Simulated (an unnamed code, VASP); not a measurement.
Given: the input of a run of VASP 6.6.1 on NaF.

INCAR

```
SYSTEM = NaF
  PREC = Accurate
  ENCUT = 600
  EDIFF = 1E-6
  ISMEAR = -1
  SIGMA = 0.05
  LREAL = .False.
  LASPH = .True.
  NELM = 120
  ALGO = Normal
  ISIF = 2
  LWAVE = .False.
  LCHARG = .False.
  GGA = PS
  NBANDS = 14
  GGA_COMPAT = .False.
```

File KPOINTS:

```
Automatic mesh
0
Gamma
  8 8 8
  0 0 0
```

Contents of POSCAR:

```
NaF
1.0
    0.0464000000      2.3200000000      2.3200000000
    2.3200000000      0.0464000000      2.3200000000
    2.3664000000      2.3664000000      0.0000000000
Na F
1 1
Direct
    0.0000000000      0.0000000000      0.0000000000
    0.5000000000      0.5000000000      0.5000000000
```

Potentials or basis: VASP PAW PBE potentials, release 64 (Na_pv, F).

The run is started by

```console
$ cat potpaw_PBE.64/Na_pv/POTCAR potpaw_PBE.64/F/POTCAR > POTCAR
$ mpirun -np 1 vasp_std > vasp.out
```

Translate it to the unnamed code. Potentials there: unnamed-code PAW.

As run (the cutoff follows the program's own potentials):

Contents of input.yaml:

```yaml
crystal:
  lattice:
    - [0.0464, 2.32, 2.32]
    - [2.32, 0.0464, 2.32]
    - [2.3664, 2.3664, 0.0]
  atoms:
    - { symbol: Na, position: [0.0, 0.0, 0.0] }
    - { symbol: F, position: [0.5, 0.5, 0.5] }
hamiltonian:
  xc: pbesol
  pseudopotentials: { kind: paw }
kpoints:
  mp_grid: { grid: [8, 8, 8] }
scf:
  occupations: { method: fermi_dirac, width: 0.05 }
output:
  forces: true
  stress: true
  eigenvalues: true
```

Potentials or basis: unnamed-code PAW.

Launch:

```sh
$ dft run input.yaml --threads 1 --pin off --max-ram 3584MiB --backend cpu --events-out ev --progress --plain --runs-dir out
```

Both were run:

|  | VASP | unnamed code | unnamed code less VASP |
| --- | --- | --- | --- |
| gap on the k mesh at the Fermi level (eV) | 6.08 | 6.10 | +0.019 |
| least direct gap on the mesh (eV) | 6.08 | 6.10 | +0.019 |
| pressure (GPa) | -0.5 | -0.3 | +0.16 |
| traceless stress, the component that is largest in VASP (GPa) | -1.08 | -1.09 | -0.007 |

VASP's potentials were made for PBE, not for PBEsol. VASP's potentials hold 14 valence electrons a cell and the unnamed code's 16, so a difference there can come from the potentials and not from the codes.

Time and hardware:

- unnamed code: 1.1 s of wall time on 1 thread of an Intel Xeon at 2.3 GHz, started by `dft run input.yaml --threads 1 --pin off --max-ram 3584MiB --backend cpu --events-out ev --progress --plain --runs-dir out`.

Each run was timed once on a shared host, so it is rough. A time includes anything else that the run computed. The unnamed code was a development build. These times show the scale of the cost.
